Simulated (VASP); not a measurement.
Wanted: the native input for a VASP 6.6.1 run.

```
Task                   : relaxation of cell and atoms
Functional             : PBE
Potentials or basis    : VASP PAW PBE potentials, release 64 (I)
Cutoff                 : 600 eV
k mesh                 : 15 × 15 × 15
Occupations            : fermi-dirac, width 0.02 eV
Spin                   : no spin polarisation
Dipole correction      : no
Further INCAR settings : ALGO = Normal; EDIFF = 1e-07; IBRION = 2; EDIFFG = -0.01; NSW = 80; ISIF = 3
```

The structure of I lies in POSCAR:

```
I
1.0
    2.0150000000      2.0150000000      2.0150000000
   -2.0150000000      2.0150000000      2.0150000000
   -2.0150000000     -2.0150000000      2.0150000000
I
1
Direct
    0.0000000000      0.0000000000      0.0000000000
```

These files were run (other wordings do the same):

INCAR

```
SYSTEM = I
PREC     = Accurate       ! precision mode
ENCUT    = 600            ! plane-wave cutoff, eV
EDIFF    = 1E-7           ! SCF threshold, eV
ISMEAR   = -1             ! smearing method
SIGMA    = 0.02           ! smearing width, eV
LREAL    = .False.        ! projectors in reciprocal space
LASPH    = .True.         ! aspherical terms in the spheres
NELM     = 80             ! most SCF steps
ALGO     = Normal         ! electronic algorithm
ISIF     = 3              ! what is computed and relaxed
LWAVE    = .False.        ! write WAVECAR
LCHARG   = .False.        ! write CHGCAR
GGA      = PE             ! functional
IBRION   = 2              ! ionic algorithm
NSW      = 80             ! ionic steps
EDIFFG   = -0.01          ! ionic threshold
```

KPOINTS

```
Automatic mesh
0
Gamma
  15 15 15
  0 0 0
```

Potentials or basis: VASP PAW PBE potentials, release 64 (I).

Run with:

```console
$ cat potpaw_PBE.64/I/POTCAR > POTCAR
$ mpirun -np 1 vasp_std > vasp.out
```

Results of the run:

- Relaxed volume: 35.79 Å³/atom
- Relaxed cell: a = 3.596 Å, b = 3.596 Å, c = 3.596 Å, α = 70.53°, β = 109.47°, γ = 70.53°
- Space group after relaxing (to 0.1 Å): Im-3m (No. 229)
- Energy gained by relaxing: 23.0 meV/atom
- Ionic steps: 3
- Pressure after relaxing: 0.0 GPa
- Band gap on the k mesh: zero (an odd number of electrons rules out a gap without spin polarisation)

Caveat: spin-orbit coupling is left out, which moves the levels of the heavy elements; an odd number of electrons without spin polarisation forces a metal; a magnetic or distorted state may lie lower.

Wall time 31 s on 1 thread of Intel(R) Xeon(R) 6975P-C (Granite Rapids) (shared host), peak memory 0.18 GiB.
